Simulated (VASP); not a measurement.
# Al3Si2N3 (R3m) in VASP: single point with PBE

Aim: the single point of Al3Si2N3 with PBE.

Everything below comes from runs of VASP 6.6.1. Logs are shortened: lines on timing, memory, paths and dates and some standing lists are left out, and cuts for length are marked.

## (1) The cell of the first run

It takes space group R3m (No. 160, trigonal). Conventional cell: a = 6.602 Å, b = 6.602 Å, c = 8.277 Å, α = 90.00°, β = 90.00°, γ = 120.00°. Within 2.6 Å of Al (site symmetry m) lie 3 N at 1.97 to 2.05 Å and 1 Si at 2.27 Å. Within 2.5 Å of Si (site symmetry 3m) lie 3 N at 1.86 Å and 1 Si at 2.19 Å. Si (site symmetry 3m) has 1 Si at 2.19 Å and 3 Al at 2.27 Å within 2.9 Å. Within 2.5 Å of N (site symmetry m) lie 1 Si at 1.86 Å and 3 Al at 1.97 to 2.05 Å.

## (2) Single point, PBE

INCAR reads:

```
SYSTEM = Al3Si2N3
ALGO = Normal ; EDIFF = 1E-6
ENCUT = 600 ; GGA = PE
GGA_COMPAT = .FALSE. ; ISIF = 2
ISMEAR = 0 ; LASPH = .TRUE.
LCHARG = .FALSE. ; LREAL = .FALSE.
LWAVE = .FALSE. ; NBANDS = 26
NELM = 120 ; PREC = Accurate
SIGMA = 0.2
```

KPOINTS reads:

```
k-points
0
G
  4 4 4
  0 0 0
```

POSCAR reads:

```
Al3Si2N3
1.0
    3.3010748848      1.9058764734      2.7589275426
   -3.3010748848      1.9058764734      2.7589275426
    0.0000000000     -3.8117529467      2.7589275426
Al Si N
3 2 3
Direct
    0.4714481105      0.0241787662      0.4714481105
    0.0241787662      0.4714481105      0.4714481105
    0.4714481105      0.4714481105      0.0241787662
    0.0216190124      0.0216190124      0.0216190124
    0.7564719697      0.7564719697      0.7564719697
    0.2410932996      0.7726674315      0.2410932996
    0.7726674315      0.2410932996      0.2410932996
    0.2410932996      0.2410932996      0.7726674315
```

Potentials or basis: VASP PAW PBE potentials, release 64 (Al, Si, N).

Launch:

```
> cat potpaw_PBE.64/Al/POTCAR potpaw_PBE.64/Si/POTCAR potpaw_PBE.64/N/POTCAR > POTCAR
> mpirun -np 1 vasp_std > vasp.out
```

OUTCAR:

```text
SYSTEM = Al3Si2N3
   EDIFF = 1E-6
   ENCUT = 600
   GGA = PE
   ISIF = 2
   ISMEAR = 0
   LASPH = .TRUE.
   LREAL = .FALSE.
   NELM = 120
   PREC = Accurate

 ion  position               nearest neighbor table
   1  0.471  0.024  0.471-   6 1.97   8 2.05   7 2.05   5 2.27   2 2.95   3 2.95   4 3.02
   2  0.024  0.471  0.471-   7 1.97   8 2.05   6 2.05   5 2.27   1 2.95   3 2.95   4 3.02
   3  0.471  0.471  0.024-   8 1.97   7 2.05   6 2.05   5 2.27   1 2.95   2 2.95   4 3.02
   4  0.022  0.022  0.022-   6 1.86   7 1.86   8 1.86   5 2.19   1 3.02   2 3.02   3 3.02
   5  0.756  0.756  0.756-   4 2.19   2 2.27   1 2.27   3 2.27
   6  0.241  0.773  0.241-   4 1.86   1 1.97   3 2.05   2 2.05
   7  0.773  0.241  0.241-   4 1.86   2 1.97   3 2.05   1 2.05
   8  0.241  0.241  0.773-   4 1.86   3 1.97   1 2.05   2 2.05

  LATTYP: Found a trigonal (rhomboedric) cell.
 ALAT       =     4.7054374624
 COS(alpha) =     0.0156699653

  Lattice vectors:

 A1 = (   3.3010748848,   1.9058764734,   2.7589275426)
 A2 = (  -3.3010748848,   1.9058764734,   2.7589275426)
 A3 = (   0.0000000000,  -3.8117529467,   2.7589275426)

Analysis of symmetry for initial positions (statically):
=====================================================================
 Subroutine PRICEL returns:
 Original cell was already a primitive cell.

 Routine SETGRP: Setting up the symmetry group for a
 trigonal (rhombohedral) supercell.

 Subroutine GETGRP returns: Found  6 space group operations
 (whereof  6 operations were pure point group operations)
 out of a pool of 12 trial point group operations.

The static configuration has the point symmetry C_3v.

Analysis of symmetry for dynamics (positions and initial velocities):
=====================================================================
 Subroutine PRICEL returns:
 Original cell was already a primitive cell.

 Routine SETGRP: Setting up the symmetry group for a
 trigonal (rhombohedral) supercell.

 Subroutine GETGRP returns: Found  6 space group operations
 (whereof  6 operations were pure point group operations)
 out of a pool of 12 trial point group operations.

The dynamic configuration has the point symmetry C_3v.

 Subroutine INISYM returns: Found  6 space group operations
 (whereof  6 operations are pure point group operations),
 and found     1 'primitive' translations

----------------------------------------------------------------------------------------

                                     Primitive cell

  volume of cell :     104.1458

  direct lattice vectors                    reciprocal lattice vectors
     3.301074885  1.905876473  2.758927543     0.151465816  0.087448829  0.120819894
    -3.301074885  1.905876473  2.758927543    -0.151465816  0.087448829  0.120819894
     0.000000000 -3.811752947  2.758927543     0.000000000 -0.174897659  0.120819894

  length of vectors
     4.705437462  4.705437462  4.705437462     0.212571489  0.212571489  0.212571489

  position of ions in fractional coordinates (direct lattice)
     0.471448110  0.024178766  0.471448110
     0.024178766  0.471448110  0.471448110
     0.471448110  0.471448110  0.024178766
     0.021619012  0.021619012  0.021619012
     0.756471970  0.756471970  0.756471970
     0.241093300  0.772667431  0.241093300
     0.772667431  0.241093300  0.241093300
     0.241093300  0.241093300  0.772667431

  ion indices of the primitive-cell ions
   primitive index   ion index
                 1           1
                 2           2
                 3           3
                 4           4
                 5           5
                 6           6
                 7           7
                 8           8

----------------------------------------------------------------------------------------

 KPOINTS: k-points

Automatic generation of k-mesh.
 Grid dimensions read from file:
 generate k-points for:    4    4    4

 Generating k-lattice:

  Cartesian coordinates                     Fractional coordinates (reciprocal lattice)
     0.037866454  0.021862207  0.030204974     0.250000000  0.000000000  0.000000000
    -0.037866454  0.021862207  0.030204974     0.000000000  0.250000000  0.000000000
     0.000000000 -0.043724415  0.030204974    -0.000000000 -0.000000000  0.250000000

  Length of vectors
     0.053142872  0.053142872  0.053142872

  Shift w.r.t. Gamma in fractional coordinates (k-lattice)
     0.000000000  0.000000000  0.000000000

 Subroutine IBZKPT returns following result:
 ===========================================

 Found     13 irreducible k-points:

 Following reciprocal coordinates:
            Coordinates               Weight
  0.000000  0.000000  0.000000      1.000000
  0.250000 -0.000000  0.000000      6.000000
  0.500000 -0.000000  0.000000      3.000000
  0.250000  0.250000  0.000000      6.000000
  0.500000  0.250000  0.000000     12.000000
 -0.250000  0.250000  0.000000      6.000000
  0.500000  0.500000  0.000000      3.000000
  0.250000  0.250000  0.250000      2.000000
  0.500000  0.250000  0.250000      6.000000
 -0.250000  0.250000  0.250000      6.000000
  0.500000  0.500000  0.250000      6.000000
 -0.250000  0.500000  0.250000      6.000000
  0.500000  0.500000  0.500000      1.000000
   k-points           NKPTS =     13   k-points in BZ     NKDIM =     13   number of bands    NBANDS=     26
   number of dos      NEDOS =    301   number of ions     NIONS =      8
   total plane-waves  NPLWV =  64000
   dimension x,y,z NGX =    40 NGY =   40 NGZ =   40
   dimension x,y,z NGXF=    80 NGYF=   80 NGZF=   80
   ions per type =               3   2   3
   NGX,Y,Z   is equivalent  to a cutoff of  14.13, 14.13, 14.13 a.u.
   NGXF,Y,Z  is equivalent  to a cutoff of  28.26, 28.26, 28.26 a.u.
 SYSTEM =  Al3Si2N3
   PREC   = accura    normal or accurate (medium, high low for compatibility)
   ISTART =      0    job   : 0-new  1-cont  2-samecut
   ICHARG =      2    charge: 1-file 2-atom 10-const
   ISPIN  =      1    spin polarized calculation?
   LNONCOLLINEAR =      F non collinear calculations
   LSORBIT =      F    spin-orbit coupling
   LASPH  =      T    aspherical Exc in radial PAW
   ENCUT  =  600.0 eV  44.10 Ry    6.64 a.u.   9.40  9.40  9.40*2*pi/ulx,y,z
   NELM   =    120;   NELMIN=  2; NELMDL= -5     # of ELM steps
   EDIFF  = 0.1E-05   stopping-criterion for ELM
   LREAL  =      F    real-space projection
   EDIFFG = 0.1E-04   stopping-criterion for IOM
   NSW    =      0    number of steps for IOM
   IBRION =     -1    ionic relax: 0-MD 1-quasi-New 2-CG
   NFREE  =      0    steps in history (QN), initial steepest desc. (CG)
   ISIF   =      2    stress and relaxation
   ISYM   =      2    0-nonsym 1-usesym 2-fastsym
   POTIM  = 0.5000    time-step for ionic-motion
   TEBEG  =    0.0;   TEEND  =   0.0 temperature during run
   PSTRESS=    0.0 pullay stress
   NELECT =      32.0000    total number of electrons
   NUPDOWN=      -1.0000    fix difference up-down
   EMIN   =  10.00;   EMAX   =-10.00  energy-range for DOS
   EFERMI =   0.00;   METHOD = LEGACY
   ISMEAR =     0;   SIGMA  =   0.20  broadening in eV -4-tet -1-fermi 0-gaus
   EFERMI_NEDOS =   21; number of points for ismear=-14 and -15
   IALGO  =     38    algorithm
   IMIX   =      4    mixing-type and parameters
     AMIX     =   0.40;   BMIX     =  1.00
     AMIX_MAG =   1.60;   BMIX_MAG =  1.00
  volume/ion in A,a.u.               =      13.02        87.85
  Fermi-wavevector in a.u.,A,eV,Ry     =   1.104700  2.087580 16.604028  1.220362
  Thomas-Fermi vector in A             =   2.241176
   LORBIT       =      0    0 simple, 1 ext, 2 COOP (PROOUT), +10 PAW based schemes
   GGA     = PE    functional components
   LHFCALC =     F    Hartree Fock is set to
   AEXX    =    0.0000 exact exchange contribution
   IVDW    =     0    specifies the selected vdW correction
   LEPSILON=     F    determine dielectric tensor
   LRPA    =     F    only Hartree local field effects (RPA)
 non-spin polarized calculation
 Gauss-broadening in eV      SIGMA  =   0.20
  energy-cutoff  :      600.00
  volume of cell :      104.15
 maximum number of plane-waves:      3497
 NGX is ok and might be reduce to    40

 number of electron      31.9999999 magnetization

 Free energy of the ion-electron system (eV)
  ---------------------------------------------------
  ext. energy  EPLUGINS =         0.00000000
  ---------------------------------------------------
  free energy    TOTEN  =       -50.74721638 eV

  energy without entropy =      -50.68811628  energy(sigma->0) =      -50.71766633

 E-fermi :   7.0002     XC(G=0): -10.3803

 val. band max:        6.9496138270   @ k =   0.5000   0.2500   0.2500
 cond. band min:       7.0089315232   @ k =   0.2500   0.2500   0.0000
 fundamental gap:      0.0593176962
 Fermi energy:         7.0002027167

 k-point     1 :       0.0000    0.0000    0.0000
  band No.  band energies     occupation
      1      -9.5317      2.00000
      2      -7.6294      2.00000
      3      -7.6294      2.00000
      4      -1.3280      2.00000
      5      -0.8886      2.00000
      6       0.4735      2.00000
[... 18 lines left out ...]
     25      14.3687      0.00000
     26      14.3687      0.00000

 k-point     2 :       0.2500   -0.0000    0.0000
  band No.  band energies     occupation
      1      -9.3495      2.00000
      2      -7.8759      2.00000
      3      -7.6155      2.00000
      4      -1.6399      2.00000
      5      -0.6074      2.00000
      6       0.7217      2.00000
[... 18 lines left out ...]
     25      14.1331      0.00000
[... 289 lines left out ...]
     25      13.8766      0.00000
     26      14.6447      0.00000

 k-point    13 :       0.5000    0.5000    0.5000
  band No.  band energies     occupation
      1      -8.5391      2.00000
      2      -8.0430      2.00000
      3      -8.0430      2.00000
      4      -2.2759      2.00000
      5      -1.0838      2.00000
      6      -0.2191      2.00000
[... 18 lines left out ...]
     25      13.7436      0.00000
     26      14.2146      0.00000

------------------------ aborting loop because EDIFF is reached ----------------------------------------

  FORCE on cell =-STRESS in cart. coord.  units (eV):
  Direction    XX          YY          ZZ          XY          YZ          ZX
  --------------------------------------------------------------------------------------
  -------------------------------------------------------------------------------------
  Total       -0.0269290     -0.0269290     -0.2181010      0.0000000     -0.0000000      0.0000000
  in kB       -0.4142752     -0.4142752     -3.3552629      0.0000000     -0.0000000      0.0000000
  external PRESSURE =      -1.3946044 kB  Pullay stress =       0.0000000 kB

 VOLUME and BASIS-vectors are now :
 -----------------------------------------------------------------------------
  energy-cutoff  :      600.00
  volume of cell :      104.15
      direct lattice vectors                 reciprocal lattice vectors
     3.301074885  1.905876473  2.758927543     0.151465816  0.087448829  0.120819894
    -3.301074885  1.905876473  2.758927543    -0.151465816  0.087448829  0.120819894
     0.000000000 -3.811752947  2.758927543     0.000000000 -0.174897659  0.120819894

 POSITION                                       TOTAL-FORCE (eV/Angst)
 -----------------------------------------------------------------------------------
      1.47647     -0.85244      2.66809        -0.042497      0.024536     -0.003500
     -1.47647     -0.85244      2.66809         0.042497      0.024536     -0.003500
      0.00000      1.70488      2.66809         0.000000     -0.049072     -0.003500
      0.00000      0.00000      0.17894         0.000000      0.000000      0.025892
      0.00000      0.00000      6.26115         0.000000     -0.000000     -0.010485
     -1.75477      1.01311      3.46205         0.007146     -0.004126     -0.001636
      1.75477      1.01311      3.46205        -0.007146     -0.004126     -0.001636
      0.00000     -2.02623      3.46205         0.000000      0.008251     -0.001636
 -----------------------------------------------------------------------------------
    total drift:                               -0.000000      0.000001     -0.000629

  FREE ENERGIE OF THE ION-ELECTRON SYSTEM (eV)
  ---------------------------------------------------
  free  energy   TOTEN  =       -50.7472163780 eV

  energy  without entropy=      -50.6881162758  energy(sigma->0) =      -50.71766633
```

Run time: 36 s. Hardware: 1 thread of Intel Xeon (Emerald Rapids), shared host; peak memory 0.25 GiB.

What came out:

```
Free energy            : -50.7472 eV
Pressure               : -0.1 GPa
Largest force          : 0.049 eV/Å
Band gap on the k mesh : zero (bands 16 and 17 overlap by 0.42 eV)
```

Forces on the atoms (eV/Å):
```
Al  -0.042  0.025 -0.004
Al   0.042  0.025 -0.004
Al   0.000 -0.049 -0.004
Si   0.000  0.000  0.026
Si   0.000  0.000 -0.010
N    0.007 -0.004 -0.002
N   -0.007 -0.004 -0.002
N    0.000  0.008 -0.002
```

Stress tensor (GPa, compression positive):
```
-0.04  0.00  0.00
 0.00 -0.04  0.00
 0.00  0.00 -0.34
```

Levels at points of the mesh, in eV from the Fermi level:
```tsv
k point	band 12	band 13	band 14	band 15	band 16	band 17	band 18	band 19	band 20	band 21
(0.00, 0.00, 0.00)	-3.56	-3.35	-1.88	-0.71	0.13	0.13	1.29	1.29	3.19	4.36
(0.50, 0.00, 0.00)	-3.52	-3.44	-2.68	-1.07	-0.44	0.52	3.50	3.71	4.40	5.15
(0.50, 0.50, 0.00)	-3.72	-2.78	-2.21	-0.98	-0.31	2.00	3.57	3.98	4.67	4.77
(0.50, 0.50, 0.50)	-3.01	-2.37	-0.71	0.25	0.25	1.21	2.72	2.72	3.81	4.86
```

The gap in the log of VASP goes by the Fermi energy; the results here count the filled bands.